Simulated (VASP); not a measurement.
Input of a VASP 6.6.1 run:

INCAR

```
SYSTEM = Mg2Al4O8F
PREC = Accurate
ENCUT = 520
EDIFF = 1E-6
ISMEAR = -1
SIGMA = 0.05
LREAL = .False.
LASPH = .True.
NELM = 120
ALGO = Normal
ISIF = 2
LWAVE = .False.
LCHARG = .False.
GGA = RE
NELECT = 72.0
NBANDS = 48
GGA_COMPAT = .False.
```

File KPOINTS:

```
Automatic mesh
0
Gamma
  2 2 2
  0.5 0.5 0.5
```

The input POSCAR:

```
Mg2Al4O8F
1.0
    0.0000000000      4.0529420000      4.0529420000
    4.0529420000      0.0000000000      4.0529420000
    4.0529420000      4.0529420000      0.0000000000
Mg Al O F
2 4 8 1
Direct
    0.1264670000      0.1265950000      0.1235080000
    0.8746580000      0.8851190000      0.8887300000
    0.4835720000      0.5161580000      0.4969500000
    0.4955270000      0.5095550000      0.9854430000
    0.5060900000      0.0143270000      0.4797990000
    0.9894020000      0.4862320000      0.5055480000
    0.2639940000      0.2761780000      0.2570680000
    0.2595150000      0.2695140000      0.7170860000
    0.2571740000      0.7033240000      0.2653900000
    0.7016920000      0.2637750000      0.2731890000
    0.7247440000      0.7526070000      0.2914940000
    0.7420550000      0.7363860000      0.7165320000
    0.7398590000      0.2916190000      0.7291730000
    0.2892950000      0.7432470000      0.7202550000
    0.6417430000      0.8609650000      0.8982070000
```

Potentials or basis: VASP PAW PBE potentials, release 64 (Mg, Al, O, F).

Command:

```sh
$ cat potpaw_PBE.64/Mg/POTCAR potpaw_PBE.64/Al/POTCAR potpaw_PBE.64/O/POTCAR potpaw_PBE.64/F/POTCAR > POTCAR
$ mpirun -np 1 vasp_std > vasp.out
```

Question: Estimate the largest force.

Answer: 36.225 eV/Å.

Forces on the atoms (eV/Å):
```
Mg   -0.057   0.578  -0.259
Mg    0.698  15.517  18.002
Al   -0.759   0.124   0.056
Al    0.050   0.388  -0.537
Al   -0.078   0.319  -0.929
Al   -0.174   0.066   1.752
O    -0.417  -0.397  -0.765
O    -0.685  -1.046  -0.164
O     0.294  -0.671  -0.179
O    -0.373  -0.146   1.382
O    -0.443   1.113  -0.464
O   -31.651  -8.324  -2.857
O     0.461  -0.407  -0.047
O     0.982   0.298  -0.035
F    32.150  -7.414 -14.956
```

Caveat: the k points lie up to 0.67 Å⁻¹ apart; the cell carries a net charge on a neutralising background, which shifts energy and pressure; atoms lie so close that the PAW spheres overlap strongly, which falsifies energies and pressures; the PAW data sets were made with another functional, which shifts forces and pressure a little.

Time and hardware: the revPBE single point behind this (15 atoms in its input) took 4.1 min (wall time) on one MPI rank of Intel Xeon 8481C. The host was shared with other jobs, which can slow a run.
